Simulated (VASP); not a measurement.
# TiSi2 (Immm) in VASP: a series of runs, part 2 of 2

VASP 6.6.1. Earlier steps stand in the parts before.

## (5) Single point, PBEsol (atoms shifted along a free coordinate)

File INCAR:

```
SYSTEM = TiSi2
PREC = Accurate
ENCUT = 520
EDIFF = 1E-7
ISMEAR = 0
SIGMA = 0.15
LREAL = .FALSE.
LASPH = .TRUE.
NELM = 100
ALGO = Normal
ISIF = 2
LWAVE = .FALSE.
LCHARG = .FALSE.
GGA = PS
NBANDS = 17
```

File KPOINTS:

```
regular mesh
0
G
  18 18 18
  0 0 0
```

File POSCAR:

```
TiSi2
1.0
   -1.4670366439      1.6941809679      4.1669871775
    1.4670366439     -1.6941809679      4.1669871775
    1.4670366439      1.6941809679     -4.1669871775
Ti Si
1 2
Direct
    0.0000000000      0.0000000000      0.0000000000
    0.3123890226      0.3123890226      0.0000000000
    0.6876109774      0.6876109774      0.0000000000
```

Potentials or basis: VASP PAW PBE potentials, release 64 (Ti_sv, Si).

On the command line:

```
$ cat potpaw_PBE.64/Ti_sv/POTCAR potpaw_PBE.64/Si/POTCAR > POTCAR
$ mpirun -np 1 vasp_std > vasp.out
```

OUTCAR:

```text
SYSTEM = TiSi2
   PREC = Accurate
   ENCUT = 520
   EDIFF = 1E-7
   ISMEAR = 0
   LREAL = .FALSE.
   LASPH = .TRUE.
   NELM = 100
   ISIF = 2
   GGA = PS

 ion  position               nearest neighbor table
   1  0.000  0.000  0.000-   2 2.60   3 2.60   2 2.73   3 2.73   3 2.73   3 2.73   2 2.73   2 2.73
                             3 2.73   2 2.73
   2  0.312  0.312  0.000-   3 2.47   3 2.47   3 2.47   3 2.47   1 2.60   1 2.73   1 2.73   1 2.73
                             1 2.73   3 3.13
   3  0.688  0.688  0.000-   2 2.47   2 2.47   2 2.47   2 2.47   1 2.60   1 2.73   1 2.73   1 2.73
                             1 2.73   2 3.13

  LATTYP: Found a body centered orthorhombic cell.
 ALAT       =     2.9340732878
 B/A-ratio  =     1.1548320725
 C/A-ratio  =     2.8404111069

  Lattice vectors:

 A1 = (  -1.4670366439,   1.6941809679,   4.1669871775)
 A2 = (   1.4670366439,  -1.6941809679,   4.1669871775)
 A3 = (   1.4670366439,   1.6941809679,  -4.1669871775)

Analysis of symmetry for initial positions (statically):
=====================================================================
 Subroutine PRICEL returns:
 Original cell was already a primitive cell.

 Routine SETGRP: Setting up the symmetry group for a
 body centered orthorhombic supercell.

 Subroutine GETGRP returns: Found  8 space group operations
 (whereof  8 operations were pure point group operations)
 out of a pool of  8 trial point group operations.

The static configuration has the point symmetry D_2h.

Analysis of symmetry for dynamics (positions and initial velocities):
=====================================================================
 Subroutine PRICEL returns:
 Original cell was already a primitive cell.

 Routine SETGRP: Setting up the symmetry group for a
 body centered orthorhombic supercell.

 Subroutine GETGRP returns: Found  8 space group operations
 (whereof  8 operations were pure point group operations)
 out of a pool of  8 trial point group operations.

[... 122 lines left out ...]
     AMIX_MAG =   1.60;   BMIX_MAG =  1.00
  volume/ion in A,a.u.               =      13.81        93.19
  Fermi-wavevector in a.u.,A,eV,Ry     =   1.284273  2.426923 22.440850  1.649356
  Thomas-Fermi vector in A             =   2.416476
   LORBIT       =      0    0 simple, 1 ext, 2 COOP (PROOUT), +10 PAW based schemes
   GGA     = PS    functional components
   LHFCALC =     F    Hartree Fock is set to
   AEXX    =    0.0000 exact exchange contribution
   IVDW    =     0    specifies the selected vdW correction
   LEPSILON=     F    determine dielectric tensor
   LRPA    =     F    only Hartree local field effects (RPA)
 non-spin polarized calculation
 Gauss-broadening in eV      SIGMA  =   0.15
  energy-cutoff  :      520.00
  volume of cell :       41.43
 maximum number of plane-waves:      1140
   NGX = 17   NGY = 17   NGZ = 17

 number of electron      19.9999999 magnetization

 Free energy of the ion-electron system (eV)
  ---------------------------------------------------
  ext. energy  EPLUGINS =         0.00000000
  ---------------------------------------------------
  free energy    TOTEN  =       -21.12383010 eV

  energy without entropy =      -21.10498985  energy(sigma->0) =      -21.11440997

 E-fermi :  10.3323     XC(G=0): -11.8709

 val. band max:       10.3320969610   @ k =  -0.2778  -0.2222   0.1111
 cond. band min:      10.3346361806   @ k =   0.2222   0.2778  -0.0000
 fundamental gap:      0.0025392196
 Fermi energy:        10.3323311799

 k-point     1 :       0.0000    0.0000    0.0000
  band No.  band energies     occupation
      1     -45.7832      2.00000
      2     -22.2141      2.00000
      3     -22.1829      2.00000
      4     -21.9480      2.00000
      5      -2.8484      2.00000
      6       6.0632      2.00000
[... 457 lines left out ...]
      4     -21.9545      2.00000
      5      -1.7356      2.00000
      6       3.6066      2.00000
[... 9 lines left out ...]
     16      17.2915      0.00000
     17      17.7242      0.00000

 [... further k-points ...]

------------------------ aborting loop because EDIFF is reached ----------------------------------------

  FORCE on cell =-STRESS in cart. coord.  units (eV):
  Direction    XX          YY          ZZ          XY          YZ          ZX
  --------------------------------------------------------------------------------------
  -------------------------------------------------------------------------------------
  Total        0.8707954     -0.3592265      1.1366315     -0.0000000      0.0000000      0.0000000
  in kB       33.6778051    -13.8929994     43.9589552     -0.0000000      0.0000000      0.0000000
  external PRESSURE =      21.2479203 kB  Pullay stress =       0.0000000 kB

 VOLUME and BASIS-vectors are now :
 -----------------------------------------------------------------------------
  energy-cutoff  :      520.00
  volume of cell :       41.43
      direct lattice vectors                 reciprocal lattice vectors
    -1.467036644  1.694180968  4.166987178     0.000000000  0.295127858  0.119990770
     1.467036644 -1.694180968  4.166987178     0.340823116  0.000000000  0.119990770
     1.467036644  1.694180968 -4.166987178     0.340823116  0.295127858  0.000000000

 POSITION                                       TOTAL-FORCE (eV/Angst)
 -----------------------------------------------------------------------------------
      0.00000      0.00000      0.00000        -0.000000     -0.000000      0.000000
      0.00000      0.00000      2.60344         0.000000      0.000000      1.500509
      0.00000      0.00000      5.73053        -0.000000     -0.000000     -1.500509
 -----------------------------------------------------------------------------------
    total drift:                                0.000000     -0.000000      0.000000

  FREE ENERGIE OF THE ION-ELECTRON SYSTEM (eV)
  ---------------------------------------------------
  free  energy   TOTEN  =       -21.1238300957 eV

  energy  without entropy=      -21.1049898464  energy(sigma->0) =      -21.11440997
```

It took 18 min on 1 thread of Intel Xeon 6975P-C (Granite Rapids), shared host; peak memory 0.68 GiB.

What came out:

* Free energy: -21.1238 eV
* Pressure: 2.1 GPa
* Largest force: 1.501 eV/Å
* Band gap on the k mesh: zero (bands 10 and 11 overlap by 2.07 eV)

Forces in eV/Å, atoms in the order of the input:
```
Ti   0.000  0.000  0.000
Si   0.000  0.000  1.501
Si   0.000  0.000 -1.501
```

Levels at points of the mesh, in eV from the Fermi level:
```tsv
k point	band 6	band 7	band 8	band 9	band 10	band 11	band 12	band 13	band 14	band 15
(0.00, 0.00, 0.00)	-4.27	-4.10	-2.75	-0.57	0.27	1.40	2.47	3.73	3.77	3.95
(0.50, 0.00, 0.00)	-9.79	-4.11	-3.67	-0.78	1.07	1.91	2.63	3.58	4.71	4.74
(0.00, 0.50, 0.00)	-8.69	-3.30	-3.16	-0.76	-0.58	0.84	2.03	3.22	4.19	4.72
(0.50, 0.50, 0.00)	-6.08	-5.77	-5.24	-3.17	-1.23	-0.10	2.26	2.89	2.90	3.46
(0.50, 0.50, 0.50)	-8.26	-1.96	-1.60	-0.77	0.53	1.78	1.91	2.53	3.80	3.86
```

Caveat: the cell differs from its parent crystal (atoms shifted along a free coordinate); the stress differs along the axes, from -1 to 4 GPa; the PAW data sets were made with another functional, which shifts forces and pressure a little.

## (6) Single point, PBEsol (atoms shifted along a free coordinate)

File INCAR:

```
ALGO = Normal
EDIFF = 1E-6
ENCUT = 520
GGA = PS
ISIF = 2
ISMEAR = 0
LASPH = True
LCHARG = True
LELF = True
LREAL = False
LVHAR = True
LWAVE = False
NBANDS = 17
NELM = 80
PREC = Accurate
SIGMA = 0.15
```

File KPOINTS:

```
k-points
0
Gamma
  18 18 18
```

File POSCAR:

```
TiSi2
1.0
   -1.4670366439      1.6941809679      4.1669871775
    1.4670366439     -1.6941809679      4.1669871775
    1.4670366439      1.6941809679     -4.1669871775
Ti Si
1 2
Direct
    0.0000000000      0.0000000000      0.0000000000
    0.3483862536      0.3483862536      0.0000000000
    0.6516137464      0.6516137464      0.0000000000
```

Potentials or basis: VASP PAW PBE potentials, release 64 (Ti_sv, Si).

On the command line:

```
$ cat potpaw_PBE.64/Ti_sv/POTCAR potpaw_PBE.64/Si/POTCAR > POTCAR
$ mpirun -np 1 vasp_std > vasp.out
```

Wall time 16 min (1 thread of Intel Xeon 6975P-C (Granite Rapids), shared host); peak memory 0.68 GiB.

Results (log left out):

* Free energy: -21.1196 eV
* Pressure: 3.9 GPa
* Largest force: 1.533 eV/Å
* Band gap on the k mesh: zero (bands 10 and 11 overlap by 2.77 eV)

Forces on the atoms (eV/Å):
```
Ti   0.000  0.000  0.000
Si   0.000  0.000 -1.533
Si   0.000  0.000  1.533
```

Stress tensor (GPa, compression positive):
```
2.74 0.00 0.00
0.00 6.99 0.00
0.00 0.00 2.09
```

Levels at points of the mesh, in eV from the Fermi level:
| k point | band 6 | band 7 | band 8 | band 9 | band 10 | band 11 | band 12 | band 13 | band 14 | band 15 |
| --- | --- | --- | --- | --- | --- | --- | --- | --- | --- | --- |
| (0.00, 0.00, 0.00) | -5.33 | -3.98 | -1.58 | -0.88 | 1.05 | 2.32 | 2.48 | 3.07 | 4.07 | 4.90 |
| (0.50, 0.00, 0.00) | -8.47 | -4.39 | -4.02 | -0.59 | 0.51 | 2.16 | 2.61 | 3.47 | 3.76 | 6.34 |
| (0.00, 0.50, 0.00) | -7.57 | -3.87 | -3.80 | -1.41 | -0.29 | 1.09 | 3.42 | 3.68 | 3.75 | 4.57 |
| (0.50, 0.50, 0.00) | -4.71 | -4.60 | -3.92 | -2.47 | -1.46 | -1.26 | 3.02 | 3.70 | 3.70 | 3.75 |
| (0.50, 0.50, 0.50) | -9.77 | -1.33 | -0.61 | 0.09 | 0.42 | 2.02 | 2.37 | 2.93 | 3.97 | 4.39 |

Caveat: the cell differs from its parent crystal (atoms shifted along a free coordinate); the cell stands under pressure; the PAW data sets were made with another functional, which shifts forces and pressure a little.

## (7) Summary

```csv
cell,gap on the mesh (eV),pressure (GPa),largest force (eV/Å)
"a = 4.854 Å, angles 143.9, 138.0, 56.5°, 3 atoms, atomic positions A",none,-6.3,1.06
"a = 4.854 Å, angles 143.9, 138.0, 56.5°, 3 atoms, atomic positions B",none,-9.6,0.04
"a = 4.668 Å, angles 143.9, 138.0, 56.5°, 3 atoms, atomic positions C",none,7.2,0.82
"a = 4.731 Å, angles 143.9, 138.0, 56.5°, 3 atoms, atomic positions D",none,2.1,1.50
"a = 4.731 Å, angles 143.9, 138.0, 56.5°, 3 atoms, atomic positions A",none,3.9,1.53
```

Alike in all rows: task single point; level PBEsol; potentials or basis VASP PAW PBE potentials, release 64 (Ti_sv, Si); no spin polarisation; k mesh 18 × 18 × 18; cutoff (eV) 520; smearing gaussian 0.15 eV.

Caveats: the PAW data sets were made with another functional, which shifts forces and pressure a little; the cell stands under tension (at least some runs); the cell stands under pressure (at least some runs); the stress differs along the axes, from -1 to 4 GPa (at least some runs).

Absolute energies hang on the potentials; compare differences alone.
